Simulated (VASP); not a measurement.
Write the native input for VASP 6.6.1 that does the following.

```
Task                   : single point
Functional             : PBE
Dispersion             : D3(BJ)
Potentials or basis    : VASP PAW PBE potentials, release 64 (Mo_sv, S)
Cutoff                 : 520 eV
k mesh                 : 12 × 12 × 4
Occupations            : gaussian, width 0.05 eV
Spin                   : no spin polarisation
Dipole correction      : no
Further INCAR settings : ALGO = Normal; EDIFF = 1e-06; NBANDS = 35
```

The structure of MoS2 lies in POSCAR:

```
MoS2
1.0
    3.2123000000      0.0000000000      0.0000000000
   -1.6061500000      2.7819334046      0.0000000000
    0.0000000000      0.0000000000     12.0957854159
Mo S
2 4
Direct
    0.6666666667      0.3333333333      0.2501439769
    0.3333333333      0.6666666667      0.7498560231
    0.3333333333      0.6666666667      0.3795985159
    0.6666666667      0.3333333333      0.8793132861
    0.3333333333      0.6666666667      0.1206867139
    0.6666666667      0.3333333333      0.6204014841
```

One way to write it, as run:

INCAR

```
ALGO = Normal
EDIFF = 1E-6
ENCUT = 520
GGA = PE
ISIF = 2
ISMEAR = 0
IVDW = 12
LASPH = True
LCHARG = True
LELF = True
LREAL = False
LVHAR = True
LWAVE = False
NBANDS = 35
NELM = 60
PREC = Accurate
SIGMA = 0.05
```

KPOINTS

```
k-points
0
Gamma
  12 12 4
```

Potentials or basis: VASP PAW PBE potentials, release 64 (Mo_sv, S).

Run with:

```sh
$ cat potpaw_PBE.64/Mo_sv/POTCAR potpaw_PBE.64/S/POTCAR > POTCAR
$ mpirun -np 1 vasp_std > vasp.out
```

Results of the run:

| Quantity | Value |
| --- | --- |
| Pressure | -5.6 GPa |
| Largest force | 0.386 eV/Å |
| Band gap on the k mesh | 0.78 eV (least direct gap 1.53 eV) |
| Dispersion energy per atom | -0.420 eV |

Caveat: the cell stands under tension.

Wall time 4 min on 1 thread of Oxide Virtual Turin-like Processor, on a shared host, peak memory 0.32 GiB.
